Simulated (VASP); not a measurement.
# AlGaN2 (P-4m2) in VASP: notebook

AlGaN2 is run at these levels: LDA; tasks: relaxation of the atoms.

Program: VASP 6.6.1. These are calculated values, not measurements. Logs are shortened: lines on timing, memory, paths and dates and some standing lists are left out, and cuts for length are marked.

## 1. The cell of the first run

It takes space group P-4m2 (No. 115, tetragonal). The conventional cell has a = 3.008 Å, b = 3.008 Å, c = 5.078 Å, α = 90.00°, β = 90.00°, γ = 90.00°. Al (site symmetry -4m2) has 4 N at 1.94 Å within 2.6 Å. Ga (site symmetry -4m2) has 4 N at 2.00 Å within 2.7 Å. N (site symmetry 2mm) has 2 Al at 1.94 Å and 2 Ga at 2.00 Å within 2.6 Å.

## 2. Relaxation of the atoms, LDA (11.49 Å³/atom)

The input, INCAR:

```
SYSTEM = AlGaN2
ALGO = Normal
EDIFF = 1E-6
EDIFFG = -0.01
ENCUT = 520
GGA = CA
IBRION = 2
ISIF = 2
ISMEAR = 0
LASPH = .TRUE.
LCHARG = .FALSE.
LREAL = .FALSE.
LWAVE = .FALSE.
NELM = 60
NSW = 50
PREC = Accurate
SIGMA = 0.05
```

The input, KPOINTS:

```
k-points
0
G
  8 8 6
  0 0 0
```

The input, POSCAR:

```
AlGaN2
1.0
    3.0080806836      0.0000000000      0.0000000000
    0.0000000000      3.0080806836      0.0000000000
    0.0000000000      0.0000000000      5.0779410019
Al Ga N
1 1 2
Direct
    0.5000000000      0.5000000000      0.5000000000
    0.0000000000      0.0000000000      0.0000000000
    0.5000000000      0.0000000000      0.7400738390
    0.0000000000      0.5000000000      0.2599261610
```

Potentials or basis: VASP PAW LDA potentials, release 64 (Al, Ga_d, N).

Run with:

```bash
$ cat potpaw_LDA.64/Al/POTCAR potpaw_LDA.64/Ga_d/POTCAR potpaw_LDA.64/N/POTCAR > POTCAR
$ mpirun -np 1 vasp_std > vasp.out
```

OUTCAR:

```text
SYSTEM = AlGaN2
   EDIFF = 1E-6
   EDIFFG = -0.01
   ENCUT = 520
   GGA = CA
   IBRION = 2
   ISIF = 2
   ISMEAR = 0
   LASPH = .TRUE.
   LREAL = .FALSE.
   NELM = 60
   NSW = 50
   PREC = Accurate

 ion  position               nearest neighbor table
   1  0.500  0.500  0.500-   3 1.94   4 1.94   3 1.94   4 1.94
   2  0.000  0.000  0.000-   3 2.00   4 2.00   4 2.00   3 2.00
   3  0.500  0.000  0.740-   1 1.94   1 1.94   2 2.00   2 2.00
   4  0.000  0.500  0.260-   1 1.94   1 1.94   2 2.00   2 2.00

  LATTYP: Found a simple tetragonal cell.
 ALAT       =     3.0080806836
 C/A-ratio  =     1.6881000000

  Lattice vectors:

 A1 = (   3.0080806836,   0.0000000000,   0.0000000000)
 A2 = (   0.0000000000,   3.0080806836,   0.0000000000)
 A3 = (   0.0000000000,   0.0000000000,   5.0779410019)

Analysis of symmetry for initial positions (statically):
=====================================================================
 Subroutine PRICEL returns:
 Original cell was already a primitive cell.

 Routine SETGRP: Setting up the symmetry group for a
 simple tetragonal supercell.

 Subroutine GETGRP returns: Found  8 space group operations
 (whereof  8 operations were pure point group operations)
 out of a pool of 16 trial point group operations.

The static configuration has the point symmetry D_2d.

Analysis of symmetry for dynamics (positions and initial velocities):
=====================================================================
 Subroutine PRICEL returns:
 Original cell was already a primitive cell.

 Routine SETGRP: Setting up the symmetry group for a
 simple tetragonal supercell.

 Subroutine GETGRP returns: Found  8 space group operations
 (whereof  8 operations were pure point group operations)
 out of a pool of 16 trial point group operations.

The dynamic configuration has the point symmetry D_2d.

 Subroutine INISYM returns: Found  8 space group operations
 (whereof  8 operations are pure point group operations),
 and found     1 'primitive' translations

----------------------------------------------------------------------------------------

                                     Primitive cell

  volume of cell :      45.9480

  direct lattice vectors                    reciprocal lattice vectors
     3.008080684  0.000000000  0.000000000     0.332437892  0.000000000  0.000000000
     0.000000000  3.008080684  0.000000000     0.000000000  0.332437892  0.000000000
     0.000000000  0.000000000  5.077941002     0.000000000  0.000000000  0.196930212

  length of vectors
     3.008080684  3.008080684  5.077941002     0.332437892  0.332437892  0.196930212

  position of ions in fractional coordinates (direct lattice)
     0.500000000  0.500000000  0.500000000
     0.000000000  0.000000000  0.000000000
     0.500000000  0.000000000  0.740073839
     0.000000000  0.500000000  0.259926161

  ion indices of the primitive-cell ions
   primitive index   ion index
                 1           1
                 2           2
                 3           3
                 4           4

----------------------------------------------------------------------------------------

 KPOINTS: k-points

Automatic generation of k-mesh.
 Grid dimensions read from file:
 generate k-points for:    8    8    6

 Generating k-lattice:

  Cartesian coordinates                     Fractional coordinates (reciprocal lattice)
     0.041554736  0.000000000  0.000000000     0.125000000  0.000000000  0.000000000
     0.000000000  0.041554736  0.000000000     0.000000000  0.125000000  0.000000000
     0.000000000  0.000000000  0.032821702     0.000000000  0.000000000  0.166666667

  Length of vectors
[... 63 lines left out ...]
   POTIM  = 0.5000    time-step for ionic-motion
   TEBEG  =    0.0;   TEEND  =   0.0 temperature during run
   PSTRESS=    0.0 pullay stress
   NELECT =      26.0000    total number of electrons
   NUPDOWN=      -1.0000    fix difference up-down
   EMIN   =  10.00;   EMAX   =-10.00  energy-range for DOS
   EFERMI =   0.00;   METHOD = LEGACY
   ISMEAR =     0;   SIGMA  =   0.05  broadening in eV -4-tet -1-fermi 0-gaus
   EFERMI_NEDOS =   21; number of points for ismear=-14 and -15
   IALGO  =     38    algorithm
   IMIX   =      4    mixing-type and parameters
     AMIX     =   0.40;   BMIX     =  1.00
     AMIX_MAG =   1.60;   BMIX_MAG =  1.00
  volume/ion in A,a.u.               =      11.49        77.52
  Fermi-wavevector in a.u.,A,eV,Ry     =   1.354078  2.558837 24.946659  1.833528
  Thomas-Fermi vector in A             =   2.481280
   LORBIT       =      0    0 simple, 1 ext, 2 COOP (PROOUT), +10 PAW based schemes
   GGA     = CA    functional components
   LHFCALC =     F    Hartree Fock is set to
   AEXX    =    0.0000 exact exchange contribution
   IVDW    =     0    specifies the selected vdW correction
   LEPSILON=     F    determine dielectric tensor
   LRPA    =     F    only Hartree local field effects (RPA)
 conjugate gradient relaxation of ions
 non-spin polarized calculation
 Gauss-broadening in eV      SIGMA  =   0.05
  energy-cutoff  :      520.00
  volume of cell :       45.95
 maximum number of plane-waves:      1250
 NGX is ok and might be reduce to    24
   NGX = 11   NGY = 11   NGZ = 19

--------------------------------------- Ionic step        1  -------------------------------------------

 number of electron      26.0000015 magnetization

 Free energy of the ion-electron system (eV)
  ---------------------------------------------------
  ext. energy  EPLUGINS =         0.00000000
  ---------------------------------------------------
  free energy    TOTEN  =       -29.62563143 eV

  energy without entropy =      -29.62563143  energy(sigma->0) =      -29.62563143

------------------------ aborting loop because EDIFF is reached ----------------------------------------

  FORCE on cell =-STRESS in cart. coord.  units (eV):
  Direction    XX          YY          ZZ          XY          YZ          ZX
  --------------------------------------------------------------------------------------
  -------------------------------------------------------------------------------------
  Total       -0.6457054     -0.6457054    -10.9831133      0.0000000      0.0000000     -0.0000000
  in kB      -22.5153333    -22.5153333   -382.9741277      0.0000000      0.0000000     -0.0000000
  external PRESSURE =    -142.6682648 kB  Pullay stress =       0.0000000 kB

 VOLUME and BASIS-vectors are now :
 -----------------------------------------------------------------------------
  energy-cutoff  :      520.00
  volume of cell :       45.95
      direct lattice vectors                 reciprocal lattice vectors
     3.008080684  0.000000000  0.000000000     0.332437892  0.000000000  0.000000000
     0.000000000  3.008080684  0.000000000     0.000000000  0.332437892  0.000000000
     0.000000000  0.000000000  5.077941002     0.000000000  0.000000000  0.196930212

 POSITION                                       TOTAL-FORCE (eV/Angst)
 -----------------------------------------------------------------------------------
      1.50404      1.50404      2.53897        -0.000000      0.000000      0.000000
      0.00000      0.00000      0.00000         0.000000     -0.000000      0.000000
      1.50404      0.00000      3.75805         0.000000     -0.000000      0.161411
      0.00000      1.50404      1.31989        -0.000000     -0.000000     -0.161411
 -----------------------------------------------------------------------------------
    total drift:                                0.000000      0.000000     -0.000000

  FREE ENERGIE OF THE ION-ELECTRON SYSTEM (eV)
  ---------------------------------------------------
  free  energy   TOTEN  =       -29.6256314258 eV

  energy  without entropy=      -29.6256314258  energy(sigma->0) =      -29.62563143

--------------------------------------- Ionic step        2  -------------------------------------------

 number of electron      26.0000017 magnetization

 Free energy of the ion-electron system (eV)
  ---------------------------------------------------
  ext. energy  EPLUGINS =         0.00000000
  ---------------------------------------------------
  free energy    TOTEN  =       -29.62681553 eV

  energy without entropy =      -29.62681553  energy(sigma->0) =      -29.62681553

 E-fermi :   5.5422     XC(G=0): -11.4993

 val. band max:        5.3219831716   @ k =   0.2500   0.0000   0.0000
 cond. band min:       7.2092478461   @ k =   0.0000   0.0000   0.0000
 fundamental gap:      1.8872646745
 Fermi energy:         5.5422440838

 k-point     1 :       0.0000    0.0000    0.0000
  band No.  band energies     occupation
      1     -10.0507      2.00000
      2      -9.0989      2.00000
      3      -8.2405      2.00000
      4      -8.2405      2.00000
      5      -8.2251      2.00000
      6      -8.1519      2.00000
[... 457 lines left out ...]
      4      -8.2575      2.00000
      5      -8.1847      2.00000
      6      -7.2298      2.00000
[... 9 lines left out ...]
     16      12.5715      0.00000
     17      13.3035      0.00000

 [... further k-points ...]

------------------------ aborting loop because EDIFF is reached ----------------------------------------

  FORCE on cell =-STRESS in cart. coord.  units (eV):
  Direction    XX          YY          ZZ          XY          YZ          ZX
  --------------------------------------------------------------------------------------
  -------------------------------------------------------------------------------------
  Total       -0.6470753     -0.6470753    -10.9747148      0.0000000      0.0000000      0.0000000
  in kB      -22.5631027    -22.5631027   -382.6812755      0.0000000      0.0000000      0.0000000
  external PRESSURE =    -142.6024937 kB  Pullay stress =       0.0000000 kB

 VOLUME and BASIS-vectors are now :
 -----------------------------------------------------------------------------
  energy-cutoff  :      520.00
  volume of cell :       45.95
      direct lattice vectors                 reciprocal lattice vectors
     3.008080684  0.000000000  0.000000000     0.332437892  0.000000000  0.000000000
     0.000000000  3.008080684  0.000000000     0.000000000  0.332437892  0.000000000
     0.000000000  0.000000000  5.077941002     0.000000000  0.000000000  0.196930212

 POSITION                                       TOTAL-FORCE (eV/Angst)
 -----------------------------------------------------------------------------------
      1.50404      1.50404      2.53897         0.000000     -0.000000      0.000000
      0.00000      3.00808      0.00000         0.000000      0.000000      0.000000
      1.50404      3.00808      3.76584         0.000000      0.000000     -0.009132
      3.00808      1.50404      1.31210        -0.000000     -0.000000      0.009132
 -----------------------------------------------------------------------------------
    total drift:                                0.000000      0.000000     -0.000000

  FREE ENERGIE OF THE ION-ELECTRON SYSTEM (eV)
  ---------------------------------------------------
  free  energy   TOTEN  =       -29.6268155293 eV

  energy  without entropy=      -29.6268155293  energy(sigma->0) =      -29.62681553

 reached required accuracy - stopping structural energy minimisation
```

It took 70 s on 1 thread of Oxide Virtual Turin-like, shared host; peak memory 0.15 GiB.

Results:

| Quantity | Value |
| --- | --- |
| Free energy | -29.6268 eV |
| Energy gained by relaxing | 0.3 meV/atom |
| Ionic steps | 2 |
| Pressure after relaxing | -14.3 GPa |
| Largest force after relaxing | 0.009 eV/Å |
| Band gap on the k mesh | 1.89 eV (least direct gap 1.91 eV) |

Forces in eV/Å, atoms in the order of the input:
```
Al   0.000  0.000  0.000
Ga   0.000  0.000  0.000
N    0.000  0.000 -0.009
N    0.000  0.000  0.009
```

Stress tensor (GPa, compression positive):
```
 -2.26   0.00   0.00
  0.00  -2.26   0.00
  0.00   0.00 -38.27
```

The path:
```csv
step,energy change (eV),largest force (eV/Å),pressure (GPa)
1,0.0000,0.1614,-14.27
2,-0.0012,0.0091,-14.26
```

Final structure:
```
Al Ga N
1.0
     3.00808    0.00000    0.00000
     0.00000    3.00808    0.00000
     0.00000    0.00000    5.07794
Al Ga N
1 1 2
Direct
  0.50000 0.50000 0.50000
  0.00000 0.00000 0.00000
  0.50000 0.00000 0.74161
  0.00000 0.50000 0.25839
```

Levels at points of the mesh, in eV from the valence-band top:
```csv
k point,band 11,band 12,band 13,band 14,band 15,band 16
"(0.00, 0.00, 0.00)",-1.21,-0.02,-0.02,1.89,3.83,8.46
"(0.50, 0.00, 0.00)",-3.86,-0.50,-0.21,6.08,6.35,7.28
"(0.50, 0.50, 0.00)",-2.95,-2.89,-2.81,2.61,2.61,4.54
"(0.00, 0.00, 0.50)",-1.11,-0.66,-0.66,4.38,4.66,6.55
"(0.50, 0.00, 0.50)",-1.84,-0.49,-0.17,3.43,4.59,8.45
"(0.50, 0.50, 0.50)",-3.43,-3.43,-3.38,4.80,4.80,7.11
```

A k mesh can miss the band edges.

## 3. Relaxation of the atoms, LDA (9.78 Å³/atom)

This run uses another cell than the first one, of 9.78 Å³/atom.

The input, INCAR:

```
SYSTEM = AlGaN2
ALGO     = Normal         ! electronic algorithm
EDIFF    = 1E-7           ! SCF threshold, eV
EDIFFG   = -0.01          ! ionic threshold
ENCUT    = 520            ! plane-wave cutoff, eV
IBRION   = 2              ! ionic algorithm
ISIF     = 2              ! what is computed and relaxed
ISMEAR   = 0              ! smearing method
LASPH    = .True.         ! aspherical terms in the spheres
LCHARG   = .False.        ! write CHGCAR
LREAL    = .False.        ! projectors in reciprocal space
LWAVE    = .False.        ! write WAVECAR
NELM     = 100            ! most SCF steps
NSW      = 50             ! ionic steps
PREC     = Accurate       ! precision mode
SIGMA    = 0.05           ! smearing width, eV
```

The input, KPOINTS:

```
k-points
0
Gamma
  8 8 6
  0 0 0
```

The input, POSCAR:

```
AlGaN2
1.0
    3.0298050512      0.0000000000      0.0000000000
    0.0000000000      3.0298050512      0.0000000000
    0.0000000000      0.0000000000      4.2637472344
Al Ga N
1 1 2
Direct
    0.5000000000      0.5000000000      0.5000000000
    0.0000000000      0.0000000000      0.0000000000
    0.5000000000      0.0000000000      0.7400738390
    0.0000000000      0.5000000000      0.2599261610
```

Potentials or basis: VASP PAW LDA potentials, release 64 (Al, Ga_d, N).

Run with:

```bash
$ cat potpaw_LDA.64/Al/POTCAR potpaw_LDA.64/Ga_d/POTCAR potpaw_LDA.64/N/POTCAR > POTCAR
$ mpirun -np 1 vasp_std > vasp.out
```

Run time: 81 s. Hardware: 1 thread of Oxide Virtual Turin-like, shared host; peak memory 0.13 GiB.

It converged, with:

```yaml
Free_energy: -30.0882 eV
Energy_gained_by_relaxing: 0.1 meV/atom
Ionic_steps: 3
Pressure_after_relaxing: 21.7 GPa
Band_gap_on_the_k_mesh: 3.27 eV (least direct gap 3.58 eV)
```

Forces on the atoms (eV/Å):
```
Al   0.000  0.000  0.000
Ga   0.000  0.000  0.000
N    0.000  0.000  0.003
N    0.000  0.000 -0.003
```

Stress tensor (GPa, compression positive):
```
21.81  0.00  0.00
 0.00 21.81  0.00
 0.00  0.00 21.50
```

Step by step:
```
step  energy change (eV)  largest force (eV/Å)  pressure (GPa)
   1              0.0000                0.0789           21.71
   2             -0.0002                0.0412           21.69
   3             -0.0002                0.0025           21.70
```

Final structure:
```
Al Ga N
1.0
     3.02981    0.00000    0.00000
     0.00000    3.02981    0.00000
     0.00000    0.00000    4.26375
Al Ga N
1 1 2
Direct
  0.50000 0.50000 0.50000
  0.00000 0.00000 0.00000
  0.50000 0.00000 0.73947
  0.00000 0.50000 0.26053
```

Levels at points of the mesh, in eV from the valence-band top:
```csv
k point,band 11,band 12,band 13,band 14,band 15,band 16
"(0.00, 0.00, 0.00)",-0.30,0.00,0.00,3.58,3.70,8.04
"(0.50, 0.00, 0.00)",-3.15,-1.09,-0.79,7.44,7.94,8.44
"(0.50, 0.50, 0.00)",-2.55,-2.55,-2.52,3.27,3.27,6.82
"(0.00, 0.00, 0.50)",-1.79,-1.08,-1.08,5.67,5.82,8.77
"(0.50, 0.00, 0.50)",-0.99,-0.65,-0.64,6.01,7.32,9.66
"(0.50, 0.50, 0.50)",-3.68,-3.68,-3.62,6.35,6.35,9.97
```

A k mesh can miss the band edges.

## 4. Relaxation of the atoms, LDA (9.79 Å³/atom)

This run uses another cell than the first one, of 9.79 Å³/atom.

The input, INCAR:

```
ALGO = Normal
EDIFF = 1E-6
EDIFFG = -0.01
ENCUT = 520
IBRION = 2
ISIF = 2
ISMEAR = 0
LASPH = T
LCHARG = F
LREAL = F
LWAVE = F
NELM = 60
NSW = 50
PREC = Accurate
SIGMA = 0.05
```

The input, KPOINTS:

```
k-points
0
Gamma
  8 8 6
```

The input, POSCAR:

```
AlGaN2
1.0
    3.1230851891      0.0000000000      0.0000000000
    0.0000000000      3.1230851891      0.0000000000
    0.0000000000      0.0000000000      4.0128521594
Al Ga N
1 1 2
Direct
    0.5000000000      0.5000000000      0.5000000000
    0.0000000000      0.0000000000      0.0000000000
    0.5000000000      0.0000000000      0.7400738390
    0.0000000000      0.5000000000      0.2599261610
```

Run with:

```bash
$ cat potpaw_LDA.64/Al/POTCAR potpaw_LDA.64/Ga_d/POTCAR potpaw_LDA.64/N/POTCAR > POTCAR
$ mpirun -np 1 vasp_std > vasp.out
```

Wall time 53 s (1 thread of Oxide Virtual Turin-like, shared host); peak memory 0.13 GiB.

The run converged. Its results:

| Property | Result |
| --- | --- |
| Free energy | -30.0295 eV |
| Energy gained by relaxing | 0.6 meV/atom |
| Ionic steps | 3 |
| Pressure after relaxing | 20.5 GPa |
| Band gap on the k mesh | 3.43 eV |

Stress tensor (GPa, compression positive):
```
18.08  0.00  0.00
 0.00 18.08  0.00
 0.00  0.00 25.47
```

Step by step:
```
step  energy change (eV)  largest force (eV/Å)  pressure (GPa)
   1              0.0000                0.2618           20.59
   2             -0.0021                0.1000           20.51
   3             -0.0024                0.0006           20.55
```

Final structure:
```
CELL_PARAMETERS angstrom
3.12309 0.00000 0.00000
0.00000 3.12309 0.00000
0.00000 0.00000 4.01285
ATOMIC_POSITIONS crystal
Al 0.50000 0.50000 0.50000
Ga 0.00000 0.00000 0.00000
N 0.50000 0.00000 0.73780
N 0.00000 0.50000 0.26220
```

Levels at points of the mesh, in eV from the valence-band top:
```tsv
k point	band 11	band 12	band 13	band 14	band 15	band 16
(0.00, 0.00, 0.00)	0.00	0.00	0.00	3.43	3.77	7.10
(0.50, 0.00, 0.00)	-2.58	-1.36	-1.13	7.22	7.74	7.90
(0.50, 0.50, 0.00)	-2.17	-2.12	-2.12	3.62	3.62	7.56
(0.00, 0.00, 0.50)	-1.99	-1.30	-1.30	5.95	6.31	8.39
(0.50, 0.00, 0.50)	-0.88	-0.63	-0.13	5.90	7.08	9.81
(0.50, 0.50, 0.50)	-3.64	-3.64	-3.55	7.14	7.14	10.05
```

A k mesh can miss the band edges.

[end of part 1 of 2]
